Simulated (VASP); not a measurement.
# Sb (P-1) in VASP: elastic constants with PBEsol

Aim: the elastic constants of Sb with PBEsol.

Program: VASP 6.6.1. These are calculated values, not measurements. Logs are shortened: lines on timing, memory, paths and dates and some standing lists are left out, and cuts for length are marked.

## Step 1: The cell of the first run

The typed cell holds 1 atom: a = 3.459 Å, b = 3.554 Å, c = 3.342 Å, α = 58.62°, β = 55.56°, γ = 54.87°.

## Step 2: Elastic constants, PBEsol

Input file INCAR:

```
PREC = Accurate
ENCUT = 600
EDIFF = 1E-8
ISMEAR = -1
SIGMA = 0.05
LREAL = F
LASPH = T
NELM = 100
ALGO = Normal
ISIF = 3
LWAVE = F
LCHARG = T
GGA = PS
IBRION = 6
NFREE = 2
POTIM = 0.015
NSW = 1
```

Input file KPOINTS:

```
Automatic mesh
0
Gamma
  7 7 7
```

Input file POSCAR:

```
Sb
1.0
    0.1733647600      2.3885337500      2.4958692300
    2.4173055400      0.0646925500      2.6045414300
    2.3204533900      2.4003538000      0.1615447000
Sb
1
Direct
    0.0000000000      0.0000000000      0.0000000000
```

Potentials or basis: VASP PAW PBE potentials, release 64 (Sb).

On the command line:

```console
$ cat potpaw_PBE.64/Sb/POTCAR > POTCAR
$ mpirun -np 1 vasp_std > vasp.out
```

OUTCAR:

```text
PREC = Accurate
   ENCUT = 600
   EDIFF = 1E-8
   ISMEAR = -1
   LREAL = F
   LASPH = T
   NELM = 100
   ISIF = 3
   GGA = PS
   IBRION = 6
   NFREE = 2
   POTIM = 0.015
   NSW = 1

 ion  position               nearest neighbor table
   1  0.000  0.000  0.000-

  Warning from LATTYP: Got some problem with cell dimensions!
  Tried to take original basis but could not verify dimensions!
  LATTYP: Found a triclinic cell.
 ALAT       =     3.4589755750
 B/A-ratio  =     0.9663262552
 C/A-ratio  =     0.9344475022
 COS(alpha) =     0.0327225582
 COS(beta)  =     0.4374087776
 COS(gamma) =     0.5655612418

  Lattice vectors:

 A1 = (   0.1733647600,   2.3885337500,   2.4958692300)
 A2 = (   2.3204533900,   2.4003538000,   0.1615447000)
 A3 = (  -2.2439407800,   2.3238412000,  -0.1086722000)

Analysis of symmetry for initial positions (statically):
=====================================================================
 Subroutine PRICEL returns:
 Original cell was already a primitive cell.

 Routine SETGRP: Setting up the symmetry group for a
 triclinic supercell.

 Subroutine GETGRP returns: Found  2 space group operations
 (whereof  2 operations were pure point group operations)
 out of a pool of  2 trial point group operations.

The static configuration has the point symmetry S_2 .

Analysis of symmetry for dynamics (positions and initial velocities):
=====================================================================
 Subroutine PRICEL returns:
 Original cell was already a primitive cell.

 Routine SETGRP: Setting up the symmetry group for a
 triclinic supercell.

 Subroutine GETGRP returns: Found  2 space group operations
 (whereof  2 operations were pure point group operations)
 out of a pool of  2 trial point group operations.

The dynamic configuration has the point symmetry S_2 .

 Subroutine INISYM returns: Found  2 space group operations
 (whereof  2 operations are pure point group operations),
 and found     1 'primitive' translations

[... 326 lines left out ...]

 E-fermi :   8.5167     XC(G=0): -10.3906

 val. band max:        8.5147200536   @ k =  -0.0000   0.4286   0.2857
 cond. band min:       8.5510266794   @ k =  -0.4286   0.4286   0.1429
 fundamental gap:      0.0363066258
 Fermi energy:         8.5167270024

 k-point     1 :       0.0000    0.0000    0.0000
  band No.  band energies     occupation
      1      -4.5234      2.00000
      2      12.6449      0.00000
      3      13.8939      0.00000
      4      15.1432      0.00000
      5      17.0888      0.00000
      6      18.3131      0.00000
[... 199 lines left out ...]
 k-point    24 :      -0.2857    0.4286    0.0000
  band No.  band energies     occupation
      1       0.1312      2.00000
      2       4.3956      2.00000
      3       6.3011      2.00000
      4      10.4398      0.00000
      5      14.3863      0.00000
      6      20.8545      0.00000

 [... further k-points ...]
[... 5 lines left out ...]
  --------------------------------------------------------------------------------------
  -------------------------------------------------------------------------------------
  Total       -0.3039521      0.0357938      0.0137478     -0.3069933     -0.1097593     -0.1068284
  in kB      -18.3572685      2.1617760      0.8302991    -18.5409461     -6.6289430     -6.4519296
  external PRESSURE =      -5.1217311 kB  Pullay stress =       0.0000000 kB
[... 16 lines left out ...]
  FREE ENERGIE OF THE ION-ELECTRON SYSTEM (eV)
  ---------------------------------------------------
  free  energy   TOTEN  =        -4.2803092166 eV

  energy  without entropy=       -4.2732006571  energy(sigma->0) =       -4.27675494

 INTERNAL STRAIN TENSORS FROM STRAINED CELLS
 ============================================

 INTERNAL STRAIN TENSOR FOR ION    1 for displacements in x,y,z  (eV/Angst):
          X           Y           Z          XY          YZ          ZX
  --------------------------------------------------------------------------------
  x     0.00000     0.00000     0.00000     0.00000     0.00000     0.00000
  y     0.00000    -0.00000     0.00000     0.00000     0.00000     0.00000
  z    -0.00000    -0.00000     0.00000     0.00000     0.00000    -0.00000

 INTERNAL STRAIN TENSORS FROM DISPLACED ATOMS
 ============================================

 INTERNAL STRAIN TENSOR FOR ION    1 for displacements in x,y,z  (eV/Angst):
          X           Y           Z          XY          YZ          ZX
  --------------------------------------------------------------------------------
  x     0.00000     0.00000     0.00000     0.00000     0.00000     0.00000
  y     0.00000     0.00000     0.00000     0.00000     0.00000     0.00000
  z     0.00000     0.00000     0.00000     0.00000     0.00000     0.00000

 Eigenvectors and eigenvalues of the dynamical matrix
 ----------------------------------------------------

   1 f  =    0.000000 THz     0.000000 2PiTHz    0.000000 cm-1     0.000000 meV
             X         Y         Z           dx          dy          dz
      0.000000  0.000000  0.000000    -0.085324   -0.955968    0.280794

   2 f  =    0.000000 THz     0.000000 2PiTHz    0.000000 cm-1     0.000000 meV
             X         Y         Z           dx          dy          dz
      0.000000  0.000000  0.000000    -0.009715    0.282607    0.959187

   3 f/i=    0.000000 THz     0.000000 2PiTHz    0.000000 cm-1     0.000000 meV
             X         Y         Z           dx          dy          dz
      0.000000  0.000000  0.000000    -0.996306    0.079114   -0.033400

--------------------------------------------------------------------------------------------------------

 ELASTIC MODULI CONTR FROM IONIC RELAXATION (kBar)
 Direction    XX          YY          ZZ          XY          YZ          ZX
 --------------------------------------------------------------------------------
 XX           0.0000      0.0000      0.0000      0.0000      0.0000      0.0000
 YY           0.0000      0.0000      0.0000      0.0000      0.0000      0.0000
 ZZ           0.0000      0.0000      0.0000      0.0000      0.0000      0.0000
 XY           0.0000      0.0000      0.0000      0.0000      0.0000      0.0000
 YZ           0.0000      0.0000      0.0000      0.0000      0.0000      0.0000
 ZX           0.0000      0.0000      0.0000      0.0000      0.0000      0.0000
 --------------------------------------------------------------------------------

 TOTAL ELASTIC MODULI (kBar)
 Direction    XX          YY          ZZ          XY          YZ          ZX
 --------------------------------------------------------------------------------
 XX         294.9676    630.2494    965.2475    -97.3409    232.8208   -162.5445
 YY         630.2494    573.8617    733.3911    133.5679    -99.0376    147.9916
 ZZ         965.2475    733.3911    287.0624   -252.2108   -161.0708   -259.5627
 XY         -97.3409    133.5679   -252.2108    208.0580    303.5467    151.1589
 YZ         232.8208    -99.0376   -161.0708    303.5467     47.7202    -32.3979
 ZX        -162.5445    147.9916   -259.5627    151.1589    -32.3979    -97.6877
 --------------------------------------------------------------------------------
```

OSZICAR:

```text
N       E                     dE             d eps       ncg     rms          rms(c)
DAV:   1     0.905741391426E+01    0.90574E+01   -0.18491E+03  2088   0.631E+02
DAV:   2    -0.409636429446E+01   -0.13154E+02   -0.12548E+02  2946   0.801E+01
DAV:   3    -0.428711790268E+01   -0.19075E+00   -0.18948E+00  2418   0.106E+01
DAV:   4    -0.428787157585E+01   -0.75367E-03   -0.75363E-03  2892   0.884E-01
[... 171 lines left out ...]
DAV:   1    -0.427996994765E+01    0.33927E-03   -0.21257E-01  2100   0.326E+00    0.282E-02
DAV:   2    -0.428031143841E+01   -0.34149E-03   -0.34783E-03  2568   0.581E-01    0.168E-02
DAV:   3    -0.428030950239E+01    0.19360E-05   -0.20753E-05  2700   0.467E-02    0.319E-03
DAV:   4    -0.428030922592E+01    0.27647E-06   -0.15575E-06  2616   0.907E-03    0.560E-04
DAV:   5    -0.428030921661E+01    0.93086E-08   -0.95468E-08  2550   0.225E-03
  19 F= -.42803092E+01 E0= -.42767549E+01  d E =-.710856E-02
```

It took 7.8 min on 1 thread of Oxide Virtual Turin-like, shared host; peak memory 0.17 GiB.

Results:

| Quantity | Value |
| --- | --- |
| Voigt bulk modulus | 64 GPa |

Elastic tensor in Voigt notation (GPa, in the Cartesian axes of the cell as first typed):
```
 28  62  96  23 -16 -10
 62  58  73 -10  15  13
 96  73  29 -16 -26 -25
 23 -10 -16   5  -3  30
-16  15 -26  -3 -10  15
-10  13 -25  30  15  21
```

Clamped-ion elastic tensor (GPa):
```
 28  62  96  23 -16 -10
 62  58  73 -10  15  13
 96  73  29 -16 -26 -25
 23 -10 -16   5  -3  30
-16  15 -26  -3 -10  15
-10  13 -25  30  15  21
```

Pressure term: the pressures along x, y and z are −1.8, 0.22 and 0.08 GPa, with shear stresses of up to 1.9 GPa, from OUTCAR's first "in kB" line. That line isn't among those quoted here. With IBRION = 6, VASP's tables follow a convention in which the nine constants of the upper-left block (C11, C12, …, C33) lack the cell's pressure, while stability, moduli and sound speeds follow from the slopes of stress against strain, which include it. So each of those nine had the mean of the pressures along its two axes added, and the others, such as C44, are unchanged. For a stress that isn't hydrostatic this is approximate, and the constants may still be off by about 2.1 GPa. That makes C11 28 GPa in place of 29, and the Voigt bulk modulus 64 GPa in place of 65. The table in the OUTCAR excerpt is as VASP printed it.

Caveat: the elastic tensor has a negative eigenvalue, so either the cell is unstable as it stands or the mesh is too thin; the PAW data sets were made with another functional, which shifts forces and pressure a little; spin-orbit coupling is left out, which moves the levels of the heavy elements.
